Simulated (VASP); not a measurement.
# SiGeO4 (P-1) in VASP: single point with PBE

Aim: the single point of SiGeO4 with PBE.

All numbers are computed with VASP 6.6.1; they aren't measurements. Logs are shortened: lines on timing, memory, paths and dates and some standing lists are left out, and cuts for length are marked.

## 1. The cell of the first run

The typed cell holds 12 atoms: a = 4.672 Å, b = 4.252 Å, c = 5.247 Å, α = 90.00°, β = 90.01°, γ = 91.43°.

## 2. Single point, PBE

INCAR

```
ALGO = Normal ; EDIFF = 1E-6
ENCUT = 600 ; GGA = PE
GGA_COMPAT = False ; ISIF = 2
ISMEAR = -1 ; LASPH = True
LCHARG = False ; LREAL = False
LWAVE = False ; NBANDS = 54
NELM = 120 ; PREC = Accurate
SIGMA = 0.02
```

KPOINTS

```
k-points
0
Gamma
  6 6 6
```

POSCAR

```
SiGeO4
1.0
    4.6567390638     -0.0548945752      0.3732227205
   -0.0555030898      4.2516806469     -0.0066544563
   -0.4197401645      0.0027195156      5.2303964778
Si Ge O
2 2 8
Direct
    0.2500045947      0.5000010604      0.6484428561
    0.7499954053      0.4999989396      0.3515571439
    0.7499932977      0.9999754876      0.8368203235
    0.2500067023      0.0000245124      0.1631796765
    0.4101237738      0.7588657442      0.8768460437
    0.5692922929      0.2785129219      0.6075234213
    0.5898762262      0.2411342558      0.1231539563
    0.4307077071      0.7214870781      0.3924765787
    0.0692946801      0.2785197742      0.3924854589
    0.9101291506      0.7588702676      0.1231461275
    0.9307053199      0.7214802258      0.6075145411
    0.0898708494      0.2411297324      0.8768538725
```

Potentials or basis: VASP PAW PBE potentials, release 64 (Si, Ge_d, O).

On the command line:

```bash
$ cat potpaw_PBE.64/Si/POTCAR potpaw_PBE.64/Ge_d/POTCAR potpaw_PBE.64/O/POTCAR > POTCAR
$ mpirun -np 1 vasp_std > vasp.out
```

OUTCAR:

```text
EDIFF = 1E-6
   ENCUT = 600
   GGA = PE
   ISIF = 2
   ISMEAR = -1
   LASPH = True
   LREAL = False
   NELM = 120
   PREC = Accurate

 ion  position               nearest neighbor table
   1  0.250  0.500  0.648-   5 1.78  12 1.78  11 1.80   6 1.80   9 1.83   8 1.83   2 2.81   2 2.81

   2  0.750  0.500  0.352-   7 1.78  10 1.78   9 1.80   8 1.80  11 1.83   6 1.83   1 2.81   1 2.81

   3  0.750  1.000  0.837-   5 1.88  12 1.88   6 1.90  11 1.90  10 1.98   7 1.98   4 2.90   4 2.90

   4  0.250  0.000  0.163-   7 1.88  10 1.88   8 1.90   9 1.90  12 1.98   5 1.98   3 2.90   3 2.90

   5  0.410  0.759  0.877-   1 1.78   3 1.88   4 1.98
   6  0.569  0.279  0.608-   1 1.80   2 1.83   3 1.90
   7  0.590  0.241  0.123-   2 1.78   4 1.88   3 1.98
   8  0.431  0.721  0.392-   2 1.80   1 1.83   4 1.90
   9  0.069  0.279  0.392-   2 1.80   1 1.83   4 1.90
  10  0.910  0.759  0.123-   2 1.78   4 1.88   3 1.98
  11  0.931  0.721  0.608-   1 1.80   2 1.83   3 1.90
  12  0.090  0.241  0.877-   1 1.78   3 1.88   4 1.98

  LATTYP: Found a triclinic cell.
 ALAT       =     4.2520481180
 B/A-ratio  =     1.5883505111
 C/A-ratio  =     1.0987631853
 COS(alpha) =     0.0155822698
 COS(beta)  =     0.0248843539
 COS(gamma) =     0.6295820787

  Lattice vectors:

 A1 = (  -0.0555030898,   4.2516806469,  -0.0066544563)
 A2 = (   0.3642370747,   4.2489611313,  -5.2370509341)
 A3 = (  -4.6567390638,   0.0548945752,  -0.3732227205)

Analysis of symmetry for initial positions (statically):
=====================================================================
 Subroutine PRICEL returns:
 Original cell was already a primitive cell.

 Routine SETGRP: Setting up the symmetry group for a
 triclinic supercell.

 Subroutine GETGRP returns: Found  2 space group operations
 (whereof  2 operations were pure point group operations)
 out of a pool of  2 trial point group operations.

The static configuration has the point symmetry S_2 .

Analysis of symmetry for dynamics (positions and initial velocities):
=====================================================================
 Subroutine PRICEL returns:
 Original cell was already a primitive cell.

 Routine SETGRP: Setting up the symmetry group for a
 triclinic supercell.

 Subroutine GETGRP returns: Found  2 space group operations
 (whereof  2 operations were pure point group operations)
 out of a pool of  2 trial point group operations.

The dynamic configuration has the point symmetry S_2 .

 Subroutine INISYM returns: Found  2 space group operations
 (whereof  2 operations are pure point group operations),
 and found     1 'primitive' translations

----------------------------------------------------------------------------------------

                                     Primitive cell

  volume of cell :     104.2064

  direct lattice vectors                    reciprocal lattice vectors
     4.656739064 -0.054894575  0.373222720     0.213403253  0.002812651  0.017124183
    -0.055503090  4.251680647 -0.006654456     0.002765044  0.235237360  0.000099585
    -0.419740165  0.002719516  5.230396478    -0.015224189  0.000098584  0.189968300

  length of vectors
     4.671993934  4.252048118  5.247212261     0.214107676  0.235253631  0.190577388

  position of ions in fractional coordinates (direct lattice)
     0.250004595  0.500001060  0.648442856
     0.749995405  0.499998940  0.351557144
     0.749993298  0.999975488  0.836820323
     0.250006702  0.000024512  0.163179677
     0.410123774  0.758865744  0.876846044
     0.569292293  0.278512922  0.607523421
     0.589876226  0.241134256  0.123153956
     0.430707707  0.721487078  0.392476579
     0.069294680  0.278519774  0.392485459
     0.910129151  0.758870268  0.123146128
     0.930705320  0.721480226  0.607514541
     0.089870849  0.241129732  0.876853872

  ion indices of the primitive-cell ions
   primitive index   ion index
                 1           1
                 2           2
                 3           3
                 4           4
                 5           5
                 6           6
                 7           7
                 8           8
                 9           9
                10          10
                11          11
                12          12

----------------------------------------------------------------------------------------

 KPOINTS: k-points

Automatic generation of k-mesh.
 Grid dimensions read from file:
 generate k-points for:    6    6    6

 Generating k-lattice:

  Cartesian coordinates                     Fractional coordinates (reciprocal lattice)
     0.035567209  0.000468775  0.002854031     0.166666667  0.000000000  0.000000000
     0.000460841  0.039206227  0.000016597    -0.000000000  0.166666667  0.000000000
    -0.002537365  0.000016431  0.031661383     0.000000000 -0.000000000  0.166666667

  Length of vectors
     0.035684613  0.039208939  0.031762898

  Shift w.r.t. Gamma in fractional coordinates (k-lattice)
     0.000000000  0.000000000  0.000000000

 Subroutine IBZKPT returns following result:
 ===========================================

 Found    112 irreducible k-points:

 Following reciprocal coordinates:
            Coordinates               Weight
  0.000000  0.000000  0.000000      1.000000
  0.166667 -0.000000  0.000000      2.000000
  0.333333  0.000000  0.000000      2.000000
  0.500000  0.000000  0.000000      1.000000
  0.000000  0.166667 -0.000000      2.000000
  0.166667  0.166667  0.000000      2.000000
[... 16 lines left out ...]
  0.333333  0.000000  0.166667      2.000000
  0.500000  0.000000  0.166667      2.000000
 [... further k-points ...]
   k-points           NKPTS =    112   k-points in BZ     NKDIM =    112   number of bands    NBANDS=     54
   number of dos      NEDOS =    301   number of ions     NIONS =     12
   total plane-waves  NPLWV =  60480
   dimension x,y,z NGX =    40 NGY =   36 NGZ =   42
   dimension x,y,z NGXF=    80 NGYF=   72 NGZF=   84
   ions per type =               2   2   8
   NGX,Y,Z   is equivalent  to a cutoff of  14.23, 14.08, 13.31 a.u.
   NGXF,Y,Z  is equivalent  to a cutoff of  28.47, 28.15, 26.61 a.u.
 SYSTEM =  unknown system
   PREC   = accura    normal or accurate (medium, high low for compatibility)
   ISTART =      0    job   : 0-new  1-cont  2-samecut
   ICHARG =      2    charge: 1-file 2-atom 10-const
   ISPIN  =      1    spin polarized calculation?
   LNONCOLLINEAR =      F non collinear calculations
   LSORBIT =      F    spin-orbit coupling
   LASPH  =      T    aspherical Exc in radial PAW
   ENCUT  =  600.0 eV  44.10 Ry    6.64 a.u.   9.33  8.49 10.48*2*pi/ulx,y,z
   NELM   =    120;   NELMIN=  2; NELMDL= -5     # of ELM steps
   EDIFF  = 0.1E-05   stopping-criterion for ELM
   LREAL  =      F    real-space projection
   EDIFFG = 0.1E-04   stopping-criterion for IOM
   NSW    =      0    number of steps for IOM
   IBRION =     -1    ionic relax: 0-MD 1-quasi-New 2-CG
   NFREE  =      0    steps in history (QN), initial steepest desc. (CG)
   ISIF   =      2    stress and relaxation
   ISYM   =      2    0-nonsym 1-usesym 2-fastsym
   POTIM  = 0.5000    time-step for ionic-motion
   TEBEG  =    0.0;   TEEND  =   0.0 temperature during run
   PSTRESS=    0.0 pullay stress
   NELECT =      84.0000    total number of electrons
   NUPDOWN=      -1.0000    fix difference up-down
   EMIN   =  10.00;   EMAX   =-10.00  energy-range for DOS
   EFERMI =   0.00;   METHOD = LEGACY
   ISMEAR =    -1;   SIGMA  =   0.02  broadening in eV -4-tet -1-fermi 0-gaus
   EFERMI_NEDOS =   21; number of points for ismear=-14 and -15
   IALGO  =     38    algorithm
   IMIX   =      4    mixing-type and parameters
     AMIX     =   0.40;   BMIX     =  1.00
     AMIX_MAG =   1.60;   BMIX_MAG =  1.00
  volume/ion in A,a.u.               =       8.68        58.60
  Fermi-wavevector in a.u.,A,eV,Ry     =   1.523596  2.879178 31.583801  2.321344
  Thomas-Fermi vector in A             =   2.632017
   LORBIT       =      0    0 simple, 1 ext, 2 COOP (PROOUT), +10 PAW based schemes
   GGA     = PE    functional components
   LHFCALC =     F    Hartree Fock is set to
   AEXX    =    0.0000 exact exchange contribution
   IVDW    =     0    specifies the selected vdW correction
   LEPSILON=     F    determine dielectric tensor
   LRPA    =     F    only Hartree local field effects (RPA)
 non-spin polarized calculation
  energy-cutoff  :      600.00
  volume of cell :      104.21
 maximum number of plane-waves:      3499
 NGX is ok and might be reduce to    40
   NGX = 19   NGY = 17   NGZ = 21

 number of electron      83.9999990 magnetization

 Free energy of the ion-electron system (eV)
  ---------------------------------------------------
  ext. energy  EPLUGINS =         0.00000000
  ---------------------------------------------------
  free energy    TOTEN  =       -84.18099698 eV

  energy without entropy =      -84.18099698  energy(sigma->0) =      -84.18099698

 E-fermi :   6.8229     XC(G=0): -12.1756

 val. band max:        6.3088528733   @ k =   0.0000   0.0000   0.0000
 cond. band min:       9.2302390558   @ k =   0.0000   0.0000   0.0000
 fundamental gap:      2.9213861825
 Fermi energy:         6.8229481542

 k-point     1 :       0.0000    0.0000    0.0000
  band No.  band energies     occupation
      1     -17.9096      2.00000
      2     -17.8485      2.00000
      3     -17.8045      2.00000
      4     -17.7555      2.00000
      5     -17.6575      2.00000
      6     -17.6465      2.00000
[... 46 lines left out ...]
     53      18.5051      0.00000
     54      18.8096      0.00000
[... 1309 lines left out ...]
     53      18.7814      0.00000
     54      18.7996      0.00000

 [... further k-points ...]

------------------------ aborting loop because EDIFF is reached ----------------------------------------

  FORCE on cell =-STRESS in cart. coord.  units (eV):
  Direction    XX          YY          ZZ          XY          YZ          ZX
  --------------------------------------------------------------------------------------
  -------------------------------------------------------------------------------------
  Total       -0.0636636     -0.2000097     -0.1223504      0.0077395      0.0026065      0.0149186
  in kB       -0.9788301     -3.0751562     -1.8811416      0.1189949      0.0400751      0.2293747
  external PRESSURE =      -1.9783760 kB  Pullay stress =       0.0000000 kB

 VOLUME and BASIS-vectors are now :
 -----------------------------------------------------------------------------
  energy-cutoff  :      600.00
  volume of cell :      104.21
      direct lattice vectors                 reciprocal lattice vectors
     4.656739064 -0.054894575  0.373222720     0.213403253  0.002812651  0.017124183
    -0.055503090  4.251680647 -0.006654456     0.002765044  0.235237360  0.000099585
    -0.419740165  0.002719516  5.230396478    -0.015224189  0.000098584  0.189968300

 POSITION                                       TOTAL-FORCE (eV/Angst)
 -----------------------------------------------------------------------------------
      0.86428      2.11388      3.48159        -0.002412     -0.000533      0.028633
      3.31722      2.08562      2.11537         0.002412      0.000533     -0.028633
      3.08577      4.21268      4.65016         0.002320      0.000659     -0.022769
      1.09572     -0.01318      0.94680        -0.002320     -0.000659      0.022769
      1.49967      3.20633      4.73427        -0.002116     -0.004158     -0.010393
      2.38059      1.15455      3.38821         0.005085     -0.000462      0.005061
      2.68182      0.99318      0.86269         0.002116      0.004158      0.010393
      1.80091      3.04496      2.20876        -0.005085      0.000462     -0.005061
      0.14249      1.18144      2.07686         0.005715     -0.000646     -0.004192
      4.14442      3.17685      0.97873        -0.003902     -0.004208      0.010209
      4.03901      3.01806      3.52010        -0.005715      0.000646      0.004192
      0.03707      1.02266      4.61823         0.003902      0.004208     -0.010209
 -----------------------------------------------------------------------------------
    total drift:                               -0.000000      0.000000     -0.000000

  FREE ENERGIE OF THE ION-ELECTRON SYSTEM (eV)
  ---------------------------------------------------
  free  energy   TOTEN  =       -84.1809969755 eV

  energy  without entropy=      -84.1809969755  energy(sigma->0) =      -84.18099698
```

Wall time 25 min (1 thread of Intel Xeon 8259CL, shared host); peak memory 0.65 GiB.

Results:

```yaml
Free_energy: -84.1810 eV
Pressure: -0.2 GPa
Largest_force: 0.029 eV/Å
Band_gap_on_the_k_mesh: 2.92 eV
```

Forces on the atoms (eV/Å):
```
Si  -0.002 -0.001  0.029
Si   0.002  0.001 -0.029
Ge   0.002  0.001 -0.023
Ge  -0.002 -0.001  0.023
O   -0.002 -0.004 -0.010
O    0.005  0.000  0.005
O    0.002  0.004  0.010
O   -0.005  0.000 -0.005
O    0.006 -0.001 -0.004
O   -0.004 -0.004  0.010
O   -0.006  0.001  0.004
O    0.004  0.004 -0.010
```

Levels at points of the mesh, in eV from the valence-band top:
```tsv
k point	band 39	band 40	band 41	band 42	band 43	band 44	band 45	band 46
(0.00, 0.00, 0.00)	-0.74	-0.28	-0.25	0.00	2.92	5.43	7.90	8.12
(0.50, 0.00, 0.00)	-0.59	-0.59	-0.31	-0.31	5.07	5.07	7.91	7.91
(0.00, 0.50, 0.00)	-0.44	-0.40	-0.30	-0.19	4.92	5.07	7.27	7.28
(0.50, 0.50, 0.00)	-0.70	-0.70	-0.44	-0.44	4.70	4.70	7.07	7.07
(0.00, 0.00, 0.50)	-1.50	-1.31	-0.19	-0.12	4.85	4.99	8.29	9.23
(0.50, 0.00, 0.50)	-0.71	-0.71	-0.42	-0.42	5.50	5.50	8.41	8.41
(0.00, 0.50, 0.50)	-1.05	-0.90	-0.42	-0.28	4.86	6.06	7.79	8.85
(0.50, 0.50, 0.50)	-0.92	-0.92	-0.57	-0.57	5.09	5.09	7.82	7.82
```
